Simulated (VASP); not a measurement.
# Mo (Im-3m) in VASP: further runs

The runs below take Mo through elastic constants, vibrations by perturbation theory, electric field gradients, with PBE, PBEsol, LDA, BLYP.

All numbers are computed with VASP 6.6.1; they aren't measurements. Logs are shortened: lines on timing, memory, paths and dates and some standing lists are left out, and cuts for length are marked.

### 1 The cell of the first run

It takes space group Im-3m (No. 229, cubic). Conventional cell: a = 3.168 Å, b = 3.168 Å, c = 3.168 Å, α = 90.00°, β = 90.00°, γ = 90.00°. Mo (site symmetry m-3m) has 14 Mo at 2.74 to 3.17 Å within 3.6 Å.

### 2 Elastic constants, PBE

Input file INCAR:

```
PREC = Accurate
ENCUT = 600
EDIFF = 1E-8
ISMEAR = -1
SIGMA = 0.05
LREAL = False
LASPH = True
NELM = 80
ALGO = Normal
ISIF = 3
LWAVE = False
LCHARG = True
GGA = PE
NBANDS = 13
IBRION = 6
NFREE = 2
POTIM = 0.015
NSW = 1
```

Input file KPOINTS:

```
Automatic mesh
0
Gamma
  9 9 9
```

Input file POSCAR:

```
Mo
1.0
   -1.5838089719      1.5838089719      1.5838089719
    1.5838089719     -1.5838089719      1.5838089719
    1.5838089719      1.5838089719     -1.5838089719
Mo
1
Direct
    0.0000000000      0.0000000000      0.0000000000
```

Potentials or basis: VASP PAW PBE potentials, release 64 (Mo_sv).

Run with:

```bash
cat potpaw_PBE.64/Mo_sv/POTCAR > POTCAR
mpirun -np 1 vasp_std > vasp.out
```

OUTCAR:

```text
PREC = Accurate
   ENCUT = 600
   EDIFF = 1E-8
   ISMEAR = -1
   LREAL = False
   LASPH = True
   NELM = 80
   ISIF = 3
   GGA = PE
   IBRION = 6
   NFREE = 2
   POTIM = 0.015
   NSW = 1

 ion  position               nearest neighbor table
   1  0.000  0.000  0.000-

  LATTYP: Found a body centered cubic cell.
 ALAT       =     3.1676179438

  Lattice vectors:

 A1 = (  -1.5838089719,   1.5838089719,   1.5838089719)
 A2 = (   1.5838089719,  -1.5838089719,   1.5838089719)
 A3 = (   1.5838089719,   1.5838089719,  -1.5838089719)

Analysis of symmetry for initial positions (statically):
=====================================================================
 Subroutine PRICEL returns:
 Original cell was already a primitive cell.

 Routine SETGRP: Setting up the symmetry group for a
 body centered cubic supercell.

 Subroutine GETGRP returns: Found 48 space group operations
 (whereof 48 operations were pure point group operations)
 out of a pool of 48 trial point group operations.

The static configuration has the point symmetry O_h .

Analysis of symmetry for dynamics (positions and initial velocities):
=====================================================================
 Subroutine PRICEL returns:
 Original cell was already a primitive cell.

 Routine SETGRP: Setting up the symmetry group for a
 body centered cubic supercell.

 Subroutine GETGRP returns: Found 48 space group operations
 (whereof 48 operations were pure point group operations)
 out of a pool of 48 trial point group operations.

The dynamic configuration has the point symmetry O_h .

 Subroutine INISYM returns: Found 48 space group operations
 (whereof 48 operations are pure point group operations),
 and found     1 'primitive' translations

----------------------------------------------------------------------------------------

                                     Primitive cell

  volume of cell :      15.8916

  direct lattice vectors                    reciprocal lattice vectors
    -1.583808972  1.583808972  1.583808972     0.000000000  0.315694638  0.315694638
     1.583808972 -1.583808972  1.583808972     0.315694638  0.000000000  0.315694638
     1.583808972  1.583808972 -1.583808972     0.315694638  0.315694638  0.000000000

  length of vectors
     2.743237609  2.743237609  2.743237609     0.446459639  0.446459639  0.446459639

  position of ions in fractional coordinates (direct lattice)
     0.000000000  0.000000000  0.000000000

  ion indices of the primitive-cell ions
   primitive index   ion index
                 1           1

----------------------------------------------------------------------------------------

 KPOINTS: Automatic mesh

Automatic generation of k-mesh.
 Grid dimensions read from file:
 generate k-points for:    9    9    9

 Generating k-lattice:

  Cartesian coordinates                     Fractional coordinates (reciprocal lattice)
     0.000000000  0.035077182  0.035077182     0.111111111  0.000000000  0.000000000
     0.035077182  0.000000000  0.035077182     0.000000000  0.111111111  0.000000000
     0.035077182  0.035077182  0.000000000     0.000000000  0.000000000  0.111111111

  Length of vectors
     0.049606627  0.049606627  0.049606627

  Shift w.r.t. Gamma in fractional coordinates (k-lattice)
[... 92 lines left out ...]

 number of electron      14.0000002 magnetization

 Free energy of the ion-electron system (eV)
  ---------------------------------------------------
  ext. energy  EPLUGINS =         0.00000000
  ---------------------------------------------------
  free energy    TOTEN  =       -10.95276205 eV

  energy without entropy =      -10.94709035  energy(sigma->0) =      -10.94992620

------------------------ aborting loop because EDIFF is reached ----------------------------------------

  FORCE on cell =-STRESS in cart. coord.  units (eV):
  Direction    XX          YY          ZZ          XY          YZ          ZX
  --------------------------------------------------------------------------------------
  -------------------------------------------------------------------------------------
  Total       -0.1631624     -0.1631624     -0.1631624      0.0000000     -0.0000000     -0.0000000
  in kB      -16.4498635    -16.4498635    -16.4498635      0.0000000     -0.0000000     -0.0000000
  external PRESSURE =     -16.4498635 kB  Pullay stress =       0.0000000 kB
[... 86 lines left out ...]
  FREE ENERGIE OF THE ION-ELECTRON SYSTEM (eV)
  ---------------------------------------------------
  free  energy   TOTEN  =       -10.9500155781 eV

  energy  without entropy=      -10.9449368997  energy(sigma->0) =      -10.94747624

[... ionic steps 4 to 12 ...]

--------------------------------------- Ionic step       13  -------------------------------------------

 number of electron      14.0000002 magnetization

------------------------ aborting loop because EDIFF is reached ----------------------------------------
[... 65 lines left out ...]
--------------------------------------- Ionic step       15  -------------------------------------------

 number of electron      14.0000001 magnetization

 Free energy of the ion-electron system (eV)
  ---------------------------------------------------
  ext. energy  EPLUGINS =         0.00000000
  ---------------------------------------------------
  free energy    TOTEN  =       -10.95276098 eV

  energy without entropy =      -10.94708928  energy(sigma->0) =      -10.94992513

 E-fermi :  12.3028     XC(G=0): -13.2984

 val. band max:       12.2797410442   @ k =  -0.3333   0.3333   0.2222
 cond. band min:      12.5132073471   @ k =  -0.4444   0.4444   0.2222
 fundamental gap:      0.2334663030
 Fermi energy:        12.3028139166

 k-point     1 :       0.0000    0.0000    0.0000
  band No.  band energies     occupation
      1     -48.9565      2.00000
      2     -22.2602      2.00000
      3     -22.2602      2.00000
      4     -22.2602      2.00000
      5       5.1493      2.00000
      6      10.9923      2.00000
      7      10.9923      2.00000
      8      10.9923      2.00000
      9      13.9580      0.00000
     10      13.9580      0.00000
     11      27.1369      0.00000
     12      27.1369      0.00000
     13      27.1369      0.00000
[... 354 lines left out ...]
  band No.  band energies     occupation
      1     -48.6666      2.00000
      2     -23.4517      2.00000
      3     -22.8889      2.00000
      4     -22.4710      2.00000
      5       8.0823      2.00000
      6       9.8777      2.00000
      7      10.4911      2.00000
      8      13.0805      0.00000
      9      15.9003      0.00000
     10      19.2697      0.00000
     11      23.0425      0.00000
     12      26.0292      0.00000
     13      28.8032      0.00000

 [... further k-points ...]
[... 5 lines left out ...]
  --------------------------------------------------------------------------------------
  -------------------------------------------------------------------------------------
  Total       -0.1631741     -0.1631741     -0.1631741     -0.0000000     -0.0000000     -0.0000000
  in kB      -16.4510441    -16.4510441    -16.4510441     -0.0000000     -0.0000000     -0.0000000
  external PRESSURE =     -16.4510441 kB  Pullay stress =       0.0000000 kB
[... 16 lines left out ...]
  FREE ENERGIE OF THE ION-ELECTRON SYSTEM (eV)
  ---------------------------------------------------
  free  energy   TOTEN  =       -10.9527609832 eV

  energy  without entropy=      -10.9470892764  energy(sigma->0) =      -10.94992513

 INTERNAL STRAIN TENSORS FROM STRAINED CELLS
 ============================================

 INTERNAL STRAIN TENSOR FOR ION    1 for displacements in x,y,z  (eV/Angst):
          X           Y           Z          XY          YZ          ZX
  --------------------------------------------------------------------------------
  x    -0.00000    -0.00000    -0.00000     0.00000    -0.00000    -0.00000
  y     0.00000    -0.00000     0.00000     0.00000     0.00000     0.00000
  z     0.00000     0.00000    -0.00000     0.00000    -0.00000     0.00000

 INTERNAL STRAIN TENSORS FROM DISPLACED ATOMS
 ============================================

 INTERNAL STRAIN TENSOR FOR ION    1 for displacements in x,y,z  (eV/Angst):
          X           Y           Z          XY          YZ          ZX
  --------------------------------------------------------------------------------
  x     0.00000     0.00000     0.00000     0.00000     0.00000     0.00000
  y     0.00000     0.00000     0.00000     0.00000     0.00000     0.00000
  z     0.00000     0.00000     0.00000     0.00000     0.00000     0.00000

 Eigenvectors and eigenvalues of the dynamical matrix
 ----------------------------------------------------

   1 f  =    0.000000 THz     0.000000 2PiTHz    0.000000 cm-1     0.000000 meV
             X         Y         Z           dx          dy          dz
      0.000000  0.000000  0.000000    -0.871352   -0.490658    0.000000

   2 f  =    0.000000 THz     0.000000 2PiTHz    0.000000 cm-1     0.000000 meV
             X         Y         Z           dx          dy          dz
      0.000000  0.000000  0.000000     0.000000    0.000000    1.000000

   3 f  =    0.000000 THz     0.000000 2PiTHz    0.000000 cm-1     0.000000 meV
             X         Y         Z           dx          dy          dz
      0.000000  0.000000  0.000000    -0.490658    0.871352    0.000000

--------------------------------------------------------------------------------------------------------

 ELASTIC MODULI CONTR FROM IONIC RELAXATION (kBar)
 Direction    XX          YY          ZZ          XY          YZ          ZX
 --------------------------------------------------------------------------------
 XX           0.0000      0.0000      0.0000      0.0000      0.0000      0.0000
 YY           0.0000      0.0000      0.0000      0.0000      0.0000      0.0000
 ZZ           0.0000      0.0000      0.0000      0.0000      0.0000      0.0000
 XY           0.0000      0.0000      0.0000      0.0000      0.0000      0.0000
 YZ           0.0000      0.0000      0.0000      0.0000      0.0000      0.0000
 ZX           0.0000      0.0000      0.0000      0.0000      0.0000      0.0000
 --------------------------------------------------------------------------------

 TOTAL ELASTIC MODULI (kBar)
 Direction    XX          YY          ZZ          XY          YZ          ZX
 --------------------------------------------------------------------------------
 XX        4544.4942   1598.2272   1598.2272     -0.0000      0.0000      0.0000
 YY        1598.2272   4544.4942   1598.2272     -0.0000     -0.0000     -0.0000
 ZZ        1598.2272   1598.2272   4544.4942      0.0000      0.0000     -0.0000
 XY          -0.0000     -0.0000      0.0000   1018.9357      0.0000      0.0000
 YZ           0.0000     -0.0000      0.0000      0.0000   1018.9357      0.0000
 ZX           0.0000     -0.0000     -0.0000      0.0000      0.0000   1018.9357
 --------------------------------------------------------------------------------
```

Run time: 2.2 min. Hardware: 1 thread of Intel Xeon Platinum 8488C (Sapphire Rapids), shared host; peak memory 0.22 GiB.

Results:

```yaml
Elastic_constants_C11_C12_C44: 453, 158, 102 GPa
Voigt_bulk_modulus: 256 GPa
```

Elastic tensor in Voigt notation (GPa, in the Cartesian axes of the cell as first typed):
```
453 158 158   0   0   0
158 453 158   0   0   0
158 158 453   0   0   0
  0   0   0 102   0   0
  0   0   0   0 102   0
  0   0   0   0   0 102
```

Clamped-ion elastic tensor (GPa):
```
453 158 158   0   0   0
158 453 158   0   0   0
158 158 453   0   0   0
  0   0   0 102   0   0
  0   0   0   0 102   0
  0   0   0   0   0 102
```

Note on the elastic constants: the cell is under a tension of 1.6 GPa (a pressure of −1.6 GPa), the mean of the first three numbers on the first "in kB" line of OUTCAR. VASP's IBRION = 6 tables leave the pressure out of the nine constants of the upper-left block (C11, C12, …, C33). This is a convention, and it matters only for a stressed cell: the moduli and the test of stability need the slopes of stress against strain, which include it. So 1.6 GPa was taken from those nine, and the others, such as C44, are unchanged. That makes C11 453 GPa in place of 454, and the Voigt bulk modulus 256 GPa in place of 258. The table in the OUTCAR excerpt is as VASP printed it.

Caveat: the cell is under stress, which shifts elastic constants.

### 3 Vibrations by perturbation theory, PBEsol

Input file INCAR:

```
ALGO = Normal
EDIFF = 1E-8
ENCUT = 520
GGA = PS
IBRION = 8
ISIF = 2
ISMEAR = -1
LASPH = T
LCHARG = T
LREAL = F
LWAVE = F
NELM = 100
NSW = 1
PREC = Accurate
SIGMA = 0.05
```

Input file KPOINTS:

```
k-points
0
Gamma
  10 10 10
```

POSCAR is that of step 2.

Potentials or basis: VASP PAW PBE potentials, release 64 (Mo_sv).

Run with:

```bash
cat potpaw_PBE.64/Mo_sv/POTCAR > POTCAR
mpirun -np 1 vasp_std > vasp.out
```

OUTCAR:

```text
EDIFF = 1E-8
   ENCUT = 520
   GGA = PS
   IBRION = 8
   ISIF = 2
   ISMEAR = -1
   LASPH = T
   LREAL = F
   NELM = 100
   NSW = 1
   PREC = Accurate

 ion  position               nearest neighbor table
   1  0.000  0.000  0.000-

  LATTYP: Found a body centered cubic cell.
 ALAT       =     3.1676179438

  Lattice vectors:

 A1 = (  -1.5838089719,   1.5838089719,   1.5838089719)
 A2 = (   1.5838089719,  -1.5838089719,   1.5838089719)
 A3 = (   1.5838089719,   1.5838089719,  -1.5838089719)

Analysis of symmetry for initial positions (statically):
[... 571 lines left out ...]
  y     0.00000     0.00000     0.00000     0.00000     0.00000     0.00000
  z     0.00000     0.00000     0.00000     0.00000     0.00000     0.00000

 SECOND DERIVATIVES (NOT SYMMETRIZED)
 ------------------------------------
               1X          1Y          1Z
  1X    -0.038272    0.000000    0.000000
  1Y     0.000000   -0.038272    0.000000
  1Z     0.000000    0.000000   -0.038272

 Eigenvectors and eigenvalues of the dynamical matrix
 ----------------------------------------------------

   1 f  =    0.312241 THz     1.961867 2PiTHz   10.415231 cm-1     1.291323 meV
             X         Y         Z           dx          dy          dz
      0.000000  0.000000  0.000000     1.000000    0.000000    0.000000

   2 f  =    0.312241 THz     1.961867 2PiTHz   10.415231 cm-1     1.291323 meV
             X         Y         Z           dx          dy          dz
      0.000000  0.000000  0.000000     0.000000    1.000000    0.000000

   3 f  =    0.312241 THz     1.961867 2PiTHz   10.415231 cm-1     1.291323 meV
             X         Y         Z           dx          dy          dz
      0.000000  0.000000  0.000000     0.000000    0.000000    1.000000

--------------------------------------------------------------------------------------------------------

 ELASTIC MODULI CONTR FROM IONIC RELAXATION (kBar)
 Direction    XX          YY          ZZ          XY          YZ          ZX
 --------------------------------------------------------------------------------
 XX           0.0000      0.0000      0.0000      0.0000      0.0000      0.0000
 YY           0.0000      0.0000      0.0000      0.0000      0.0000      0.0000
 ZZ           0.0000      0.0000      0.0000      0.0000      0.0000      0.0000
 XY           0.0000      0.0000      0.0000      0.0000      0.0000      0.0000
 YZ           0.0000      0.0000      0.0000      0.0000      0.0000      0.0000
 ZX           0.0000      0.0000      0.0000      0.0000      0.0000      0.0000
 --------------------------------------------------------------------------------
```

stdout:

```text
POSCAR found type information on POSCAR Mo
 POSCAR found :  1 types and       1 ions
 scaLAPACK will be used
 -----------------------------------------------------------------------------
|                                                                             |
|                                                                             |
|     You enforced a specific xc type in the INCAR file but a different       |
|     I HOPE YOU KNOW WHAT YOU ARE DOING!                                     |
|                                                                             |
 -----------------------------------------------------------------------------

 LDA part: xc-table for (Slater+PW92), standard interpolation
 POSCAR, INCAR and KPOINTS ok, starting setup
 FFT: planning ... GRIDC
 FFT: planning ... GRID_SOFT
 FFT: planning ... GRID
 WAVECAR not read
 entering main loop
 Linear response reoptimize wavefunctions to high precision
 Linear response DOF=           1
 Linear response progress:
 first order change of Fermi-energy   0.13256E-03
 force on displaced ion       1 direction 1 :  -0.038   0.000   0.000
 Linear response finished
```

Run time: 99 s. Hardware: 1 thread of AMD EPYC 7R13, shared host; peak memory 0.13 GiB.

Caveat: the PAW data sets were made with another functional, which shifts forces and pressure a little.

(Part 1 of 2 ends here.)
